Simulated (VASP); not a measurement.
# ZnS (F-43m) in VASP: single point with PBE

Aim: the single point of ZnS with PBE.

All numbers are computed with VASP 6.6.1; they aren't measurements. Logs are shortened: lines on timing, memory, paths and dates and some standing lists are left out, and cuts for length are marked.

### Step 1. The cell of the first run

The structure is cubic, space group F-43m (No. 216). The conventional cell has a = 5.444 Å, b = 5.444 Å, c = 5.444 Å, α = 90.00°, β = 90.00°, γ = 90.00°. Zn (site symmetry -43m) has 4 S at 2.36 Å within 3.1 Å. S (site symmetry -43m) has 4 Zn at 2.36 Å within 3.1 Å.

### Step 2. Single point, PBE

File INCAR:

```
PREC     = Accurate       # precision mode
ENCUT    = 500            # plane-wave cutoff, eV
EDIFF    = 1E-6           # SCF threshold, eV
ISMEAR   = 0              # smearing method
SIGMA    = 0.02           # smearing width, eV
LREAL    = False          # projectors in reciprocal space
LASPH    = True           # aspherical terms in the spheres
NELM     = 120            # most SCF steps
ALGO     = Normal         # electronic algorithm
ISIF     = 2              # what is computed and relaxed
LWAVE    = False          # write WAVECAR
LCHARG   = False          # write CHGCAR
GGA      = PE             # functional
NBANDS   = 16             # bands
GGA_COMPAT= False
```

File KPOINTS:

```
regular mesh
0
Gamma
  10 10 10
```

File POSCAR:

```
ZnS
1.0
    0.0000000000      2.7217752283      2.7217752283
    2.7217752283      0.0000000000      2.7217752283
    2.7217752283      2.7217752283      0.0000000000
Zn S
1 1
Direct
    0.0000000000      0.0000000000      0.0000000000
    0.2500000000      0.2500000000      0.2500000000
```

Potentials or basis: VASP PAW PBE potentials, release 64 (Zn, S).

Started as:

```sh
cat potpaw_PBE.64/Zn/POTCAR potpaw_PBE.64/S/POTCAR > POTCAR
mpirun -np 1 vasp_std > vasp.out
```

OUTCAR:

```text
PREC = Accurate
   ENCUT = 500
   EDIFF = 1E-6
   ISMEAR = 0
   LREAL = False
   LASPH = True
   NELM = 120
   ISIF = 2
   GGA = PE

 ion  position               nearest neighbor table
   1  0.000  0.000  0.000-   2 2.36   2 2.36   2 2.36   2 2.36
   2  0.250  0.250  0.250-   1 2.36   1 2.36   1 2.36   1 2.36

  LATTYP: Found a face centered cubic cell.
 ALAT       =     5.4435504566

  Lattice vectors:

 A1 = (   0.0000000000,   2.7217752283,   2.7217752283)
 A2 = (   2.7217752283,   0.0000000000,   2.7217752283)
 A3 = (   2.7217752283,   2.7217752283,   0.0000000000)

Analysis of symmetry for initial positions (statically):
=====================================================================
 Subroutine PRICEL returns:
 Original cell was already a primitive cell.

 Routine SETGRP: Setting up the symmetry group for a
 face centered cubic supercell.

 Subroutine GETGRP returns: Found 24 space group operations
 (whereof 24 operations were pure point group operations)
 out of a pool of 48 trial point group operations.

The static configuration has the point symmetry T_d .

Analysis of symmetry for dynamics (positions and initial velocities):
=====================================================================
 Subroutine PRICEL returns:
 Original cell was already a primitive cell.

 Routine SETGRP: Setting up the symmetry group for a
 face centered cubic supercell.

 Subroutine GETGRP returns: Found 24 space group operations
 (whereof 24 operations were pure point group operations)
 out of a pool of 48 trial point group operations.

The dynamic configuration has the point symmetry T_d .

 Subroutine INISYM returns: Found 24 space group operations
 (whereof 24 operations are pure point group operations),
 and found     1 'primitive' translations

----------------------------------------------------------------------------------------

                                     Primitive cell

  volume of cell :      40.3262

  direct lattice vectors                    reciprocal lattice vectors
     0.000000000  2.721775228  2.721775228    -0.183703634  0.183703634  0.183703634
     2.721775228  0.000000000  2.721775228     0.183703634 -0.183703634  0.183703634
     2.721775228  2.721775228  0.000000000     0.183703634  0.183703634 -0.183703634

  length of vectors
     3.849171442  3.849171442  3.849171442     0.318184027  0.318184027  0.318184027

  position of ions in fractional coordinates (direct lattice)
     0.000000000  0.000000000  0.000000000
     0.250000000  0.250000000  0.250000000

  ion indices of the primitive-cell ions
   primitive index   ion index
                 1           1
                 2           2

----------------------------------------------------------------------------------------

 KPOINTS: regular mesh

Automatic generation of k-mesh.
 Grid dimensions read from file:
 generate k-points for:   10   10   10

 Generating k-lattice:

  Cartesian coordinates                     Fractional coordinates (reciprocal lattice)
    -0.018370363  0.018370363  0.018370363     0.100000000  0.000000000  0.000000000
     0.018370363 -0.018370363  0.018370363     0.000000000  0.100000000  0.000000000
     0.018370363  0.018370363 -0.018370363     0.000000000  0.000000000  0.100000000

  Length of vectors
     0.031818403  0.031818403  0.031818403

  Shift w.r.t. Gamma in fractional coordinates (k-lattice)
     0.000000000  0.000000000  0.000000000

 Subroutine IBZKPT returns following result:
 ===========================================

 Found     47 irreducible k-points:

 Following reciprocal coordinates:
            Coordinates               Weight
  0.000000  0.000000  0.000000      1.000000
  0.100000  0.000000  0.000000      8.000000
  0.200000  0.000000  0.000000      8.000000
  0.300000  0.000000  0.000000      8.000000
  0.400000  0.000000  0.000000      8.000000
  0.500000  0.000000  0.000000      4.000000
[... 16 lines left out ...]
  0.300000  0.300000  0.000000      6.000000
  0.400000  0.300000  0.000000     24.000000
 [... further k-points ...]
   k-points           NKPTS =     47   k-points in BZ     NKDIM =     47   number of bands    NBANDS=     16
   number of dos      NEDOS =    301   number of ions     NIONS =      2
   total plane-waves  NPLWV =  21952
   dimension x,y,z NGX =    28 NGY =   28 NGZ =   28
   dimension x,y,z NGXF=    56 NGYF=   56 NGZF=   56
   ions per type =               1   1
   NGX,Y,Z   is equivalent  to a cutoff of  12.09, 12.09, 12.09 a.u.
   NGXF,Y,Z  is equivalent  to a cutoff of  24.19, 24.19, 24.19 a.u.
 SYSTEM =  unknown system
   PREC   = accura    normal or accurate (medium, high low for compatibility)
   ISTART =      0    job   : 0-new  1-cont  2-samecut
   ICHARG =      2    charge: 1-file 2-atom 10-const
   ISPIN  =      1    spin polarized calculation?
   LNONCOLLINEAR =      F non collinear calculations
   LSORBIT =      F    spin-orbit coupling
   LASPH  =      T    aspherical Exc in radial PAW
   ENCUT  =  500.0 eV  36.75 Ry    6.06 a.u.   7.02  7.02  7.02*2*pi/ulx,y,z
   NELM   =    120;   NELMIN=  2; NELMDL= -5     # of ELM steps
   EDIFF  = 0.1E-05   stopping-criterion for ELM
   LREAL  =      F    real-space projection
   EDIFFG = 0.1E-04   stopping-criterion for IOM
   NSW    =      0    number of steps for IOM
   IBRION =     -1    ionic relax: 0-MD 1-quasi-New 2-CG
   NFREE  =      0    steps in history (QN), initial steepest desc. (CG)
   ISIF   =      2    stress and relaxation
   ISYM   =      2    0-nonsym 1-usesym 2-fastsym
   POTIM  = 0.5000    time-step for ionic-motion
   TEBEG  =    0.0;   TEEND  =   0.0 temperature during run
   PSTRESS=    0.0 pullay stress
   NELECT =      18.0000    total number of electrons
   NUPDOWN=      -1.0000    fix difference up-down
   EMIN   =  10.00;   EMAX   =-10.00  energy-range for DOS
   EFERMI =   0.00;   METHOD = LEGACY
   ISMEAR =     0;   SIGMA  =   0.02  broadening in eV -4-tet -1-fermi 0-gaus
   EFERMI_NEDOS =   21; number of points for ismear=-14 and -15
   IALGO  =     38    algorithm
   IMIX   =      4    mixing-type and parameters
     AMIX     =   0.40;   BMIX     =  1.00
     AMIX_MAG =   1.60;   BMIX_MAG =  1.00
  volume/ion in A,a.u.               =      20.16       136.07
  Fermi-wavevector in a.u.,A,eV,Ry     =   1.251133  2.364298 21.297652  1.565333
  Thomas-Fermi vector in A             =   2.385095
   LORBIT       =      0    0 simple, 1 ext, 2 COOP (PROOUT), +10 PAW based schemes
   GGA     = PE    functional components
   LHFCALC =     F    Hartree Fock is set to
   AEXX    =    0.0000 exact exchange contribution
   IVDW    =     0    specifies the selected vdW correction
   LEPSILON=     F    determine dielectric tensor
   LRPA    =     F    only Hartree local field effects (RPA)
 non-spin polarized calculation
 Gauss-broadening in eV      SIGMA  =   0.02
  energy-cutoff  :      500.00
  volume of cell :       40.33
 maximum number of plane-waves:      1034
   NGX = 13   NGY = 13   NGZ = 13

 number of electron      17.9999988 magnetization

 Free energy of the ion-electron system (eV)
  ---------------------------------------------------
  ext. energy  EPLUGINS =         0.00000000
  ---------------------------------------------------
  free energy    TOTEN  =        -6.85235105 eV

  energy without entropy =       -6.85235105  energy(sigma->0) =       -6.85235105

 E-fermi :   2.0477     XC(G=0):  -9.5278

 val. band max:        1.9056133545   @ k =   0.0000   0.0000   0.0000
 cond. band min:       3.9240397389   @ k =   0.0000   0.0000   0.0000
 fundamental gap:      2.0184263844
 Fermi energy:         2.0477061834

 k-point     1 :       0.0000    0.0000    0.0000
  band No.  band energies     occupation
      1     -11.0847      2.00000
      2      -4.3494      2.00000
      3      -4.3494      2.00000
      4      -4.3494      2.00000
      5      -3.8769      2.00000
      6      -3.8769      2.00000
[... 8 lines left out ...]
     15      13.6424      0.00000
     16      13.6534      0.00000

 k-point     2 :       0.1000    0.0000    0.0000
  band No.  band energies     occupation
      1     -11.0121      2.00000
      2      -4.3483      2.00000
      3      -4.3363      2.00000
      4      -4.3363      2.00000
      5      -3.8781      2.00000
      6      -3.8781      2.00000
[... 8 lines left out ...]
     15      13.2076      0.00000
     16      14.2400      0.00000

 k-point     3 :       0.2000    0.0000    0.0000
  band No.  band energies     occupation
      1     -10.8118      2.00000
      2      -4.3275      2.00000
      3      -4.3037      2.00000
      4      -4.3037      2.00000
      5      -3.8780      2.00000
      6      -3.8780      2.00000
[... 8 lines left out ...]
     15      12.7954      0.00000
     16      14.3595      0.00000

 k-point     4 :       0.3000    0.0000    0.0000
  band No.  band energies     occupation
      1     -10.5406      2.00000
      2      -4.2689      2.00000
      3      -4.2689      2.00000
      4      -4.2367      2.00000
      5      -3.8702      2.00000
      6      -3.8702      2.00000
[... 8 lines left out ...]
     15      13.1514      0.00000
     16      13.8051      0.00000
[... 324 lines left out ...]
 k-point    22 :      -0.2000    0.2000    0.0000
  band No.  band energies     occupation
      1     -10.4487      2.00000
      2      -4.2495      2.00000
      3      -4.2460      2.00000
      4      -4.2223      2.00000
      5      -3.8969      2.00000
      6      -3.8410      2.00000
[... 8 lines left out ...]
     15      14.6987      0.00000
     16      16.3753      0.00000

 k-point    23 :       0.3000    0.3000    0.0000
  band No.  band energies     occupation
      1     -10.3583      2.00000
      2      -4.3854      2.00000
      3      -4.1582      2.00000
      4      -4.1582      2.00000
      5      -3.9040      2.00000
      6      -3.8304      2.00000
[... 8 lines left out ...]
     15      14.7076      0.00000
     16      18.3960      0.00000

 k-point    24 :       0.4000    0.3000    0.0000
  band No.  band energies     occupation
      1     -10.1660      2.00000
      2      -4.3503      2.00000
      3      -4.1157      2.00000
      4      -4.1060      2.00000
      5      -3.8503      2.00000
      6      -3.8232      2.00000
[... 8 lines left out ...]
     15      15.2350      0.00000
     16      17.6077      0.00000

 [... further k-points ...]

------------------------ aborting loop because EDIFF is reached ----------------------------------------

  FORCE on cell =-STRESS in cart. coord.  units (eV):
  Direction    XX          YY          ZZ          XY          YZ          ZX
  --------------------------------------------------------------------------------------
  -------------------------------------------------------------------------------------
  Total        0.0358044      0.0358044      0.0358044     -0.0000000     -0.0000000     -0.0000000
  in kB        1.4225246      1.4225246      1.4225246     -0.0000000     -0.0000000     -0.0000000
  external PRESSURE =       1.4225246 kB  Pullay stress =       0.0000000 kB

 VOLUME and BASIS-vectors are now :
 -----------------------------------------------------------------------------
  energy-cutoff  :      500.00
  volume of cell :       40.33
      direct lattice vectors                 reciprocal lattice vectors
     0.000000000  2.721775228  2.721775228    -0.183703634  0.183703634  0.183703634
     2.721775228  0.000000000  2.721775228     0.183703634 -0.183703634  0.183703634
     2.721775228  2.721775228  0.000000000     0.183703634  0.183703634 -0.183703634

 POSITION                                       TOTAL-FORCE (eV/Angst)
 -----------------------------------------------------------------------------------
      0.00000      0.00000      0.00000         0.000000      0.000000      0.000000
      1.36089      1.36089      1.36089        -0.000000     -0.000000     -0.000000
 -----------------------------------------------------------------------------------
    total drift:                                0.000000      0.000000      0.000000

  FREE ENERGIE OF THE ION-ELECTRON SYSTEM (eV)
  ---------------------------------------------------
  free  energy   TOTEN  =        -6.8523510501 eV

  energy  without entropy=       -6.8523510501  energy(sigma->0) =       -6.85235105
```

Run time: 16 s. Hardware: 1 thread of Intel Xeon 8481C, shared host; peak memory 0.17 GiB.

Results:

| Quantity | Value |
| --- | --- |
| Free energy | -6.8524 eV |
| Pressure | 0.1 GPa |
| Band gap on the k mesh | 2.02 eV |
